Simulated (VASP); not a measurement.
Write the native input for VASP 6.6.1 that does the following.

* Task: relaxation of cell and atoms
* Functional: PBE
* Potentials or basis: VASP PAW PBE potentials, release 64 (K_sv, Br)
* Cutoff: 500 eV
* k mesh: 3 × 3 × 4
* Occupations: gaussian, width 0.15 eV
* Spin: no spin polarisation
* Dipole correction: no
* Further INCAR settings: ALGO = Normal; EDIFF = 1e-07; IBRION = 2; EDIFFG = -0.08; NSW = 36; ISIF = 3

The structure of KBr lies in POSCAR:

```
KBr
1.0
    4.9199492000      0.0000000000      0.0000000000
   -2.4599746000      4.2608009900      0.0000000000
    0.0000000000      0.0000000000      3.4414972100
K Br
1 1
Direct
    0.6666666700      0.3333333300      0.5000000000
    0.0000000000      0.0000000000      0.0000000000
```

The cell was generated, and may not be a known phase.

One way to write it, as run:

INCAR

```
SYSTEM = KBr
PREC = Accurate
ENCUT = 500
EDIFF = 1E-7
ISMEAR = 0
SIGMA = 0.15
LREAL = .False.
LASPH = .True.
NELM = 120
ALGO = Normal
ISIF = 3
LWAVE = .False.
LCHARG = .False.
GGA = PE
IBRION = 2
NSW = 36
EDIFFG = -0.08
GGA_COMPAT = .False.
NELMIN = 4
```

KPOINTS

```
regular mesh
0
Gamma
  3 3 4
  0 0 0
```

Potentials or basis: VASP PAW PBE potentials, release 64 (K_sv, Br).

Launch:

```console
$ cat potpaw_PBE.64/K_sv/POTCAR potpaw_PBE.64/Br/POTCAR > POTCAR
$ mpirun -np 1 vasp_std > vasp.out
```

Results of the run:

```yaml
Relaxed_volume: 38.23 Å³/atom
Relaxed_cell: a = 4.599 Å, b = 4.599 Å, c = 4.175 Å, α = 90.00°, β = 90.00°, γ = 120.00°
Space_group_after_relaxing_to_0.1_Å: P-6m2 (No. 187)
Energy_gained_by_relaxing: 172.4 meV/atom
Ionic_steps: 7
Pressure_after_relaxing: -0.1 GPa
Band_gap_on_the_k_mesh: 4.02 eV
```

Caveat: the k points lie up to 0.53 Å⁻¹ apart in the final cell; a cell axis changed by over 15 % at a fixed basis, so the end point is rough.

It took 70 s on 1 thread of Intel(R) Xeon(R) 6975P-C (Granite Rapids), with other jobs on the host, peak memory 0.18 GiB.
